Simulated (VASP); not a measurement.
Here is a VASP 6.6.1 calculation.

The input POSCAR:

```
BAs
1.0
    0.0000000000      2.3850000000      2.3850000000
    2.3850000000      0.0000000000      2.3850000000
    2.3850000000      2.3850000000      0.0000000000
B As
1 1
Direct
    0.0000000000      0.0000000000      0.0000000000
    0.2500000000      0.2500000000      0.2500000000
```

Contents of INCAR.step1:

```
SYSTEM = BAs
ALGO = Normal ; EDIFF = 1E-5
EDIFFG = -0.005 ; ENCUT = 550
GGA = PE ; GGA_COMPAT = .False.
IBRION = 2 ; ISIF = 3
ISMEAR = 0 ; LASPH = .True.
LCHARG = .False. ; LREAL = .False.
LWAVE = .True. ; NELM = 120
NELMIN = 4 ; NSW = 100
PREC = Accurate ; SIGMA = 0.02
```

The input INCAR.step2:

```
SYSTEM = BAs
ALGO = Normal ; BPARAM = 11.95
CPARAM = 0.0093 ; EDIFF = 1E-7
EDIFFG = -0.002 ; ENCUT = 550
GGA_COMPAT = .False. ; IBRION = 2
ISIF = 3 ; ISMEAR = 0
ISTART = 1 ; IVDW_NL = 2
LASPH = .True. ; LCHARG = .False.
LMIXTAU = .True. ; LREAL = .False.
LUSE_VDW = .True. ; LWAVE = .False.
METAGGA = R2SCAN ; NELM = 120
NELMIN = 4 ; NSW = 100
PREC = Accurate ; SIGMA = 0.02
```

The input KPOINTS:

```
k-points
0
Gamma
  10 10 10
  0 0 0
```

Potentials or basis: VASP PAW PBE potentials, release 64 (B, As).

Command:

```sh
$ cat potpaw_PBE.64/B/POTCAR potpaw_PBE.64/As/POTCAR > POTCAR
$ cp INCAR.step1 INCAR
$ mpirun -np 1 vasp_std > vasp.out
$ cp INCAR.step2 INCAR
$ mpirun -np 1 vasp_std > vasp.out
```

(1) Predict the relaxed cell.

(2) Estimate the band gap on the k mesh.

Answers

(1) a = 3.380 Å, b = 3.380 Å, c = 3.380 Å, α = 60.00°, β = 60.00°, γ = 60.00°.

(2) 1.34 eV (least direct gap 3.44 eV).

Run time: the VASP run behind this (2 atoms in its input) took 5.1 min of wall time on one MPI rank of Intel Xeon 8481C. The host was shared with other jobs, which can slow a run.
